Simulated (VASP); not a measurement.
# Cd: single point with PBEsol

Cd:

```
Cd
1.0
     2.92730    0.00000    0.00000
    -1.46365    2.53512    0.00000
     0.00000    0.00000    5.72664
Cd
2
Direct
  0.33333 0.66667 0.25000
  0.66667 0.33333 0.75000
```

```
Program             : VASP 6.6.1
Task                : single point
Functional          : PBEsol
Potentials or basis : VASP PAW PBE potentials, release 64 (Cd)
Cutoff              : 500 eV
k mesh              : 20 × 20 × 9
Occupations         : fermi-dirac, width 0.1 eV
Spin                : no spin polarisation
```

```json
{"Pressure": "0.5 GPa", "Band gap on the k mesh": "zero (bands 12 and 13 overlap by 4.66 eV)"}
```

Stress tensor (GPa, compression positive):
```
 0.85  0.00  0.00
 0.00  0.85  0.00
 0.00  0.00 -0.28
```

Levels at points of the mesh, in eV from the Fermi level:
| k point | band 10 | band 11 | band 12 | band 13 | band 14 | band 15 |
| --- | --- | --- | --- | --- | --- | --- |
| (0.00, 0.00, 0.00) | -8.44 | -8.44 | -3.43 | -3.27 | 9.67 | 14.13 |
| (0.50, 0.00, 0.00) | -8.11 | -2.31 | -1.71 | 1.81 | 3.02 | 3.11 |

Run time: 77 s on 1 thread of Intel Xeon 8481C (shared host), peak memory 0.26 GiB.

Caveat: the PAW data sets were made with another functional, which shifts forces and pressure a little.
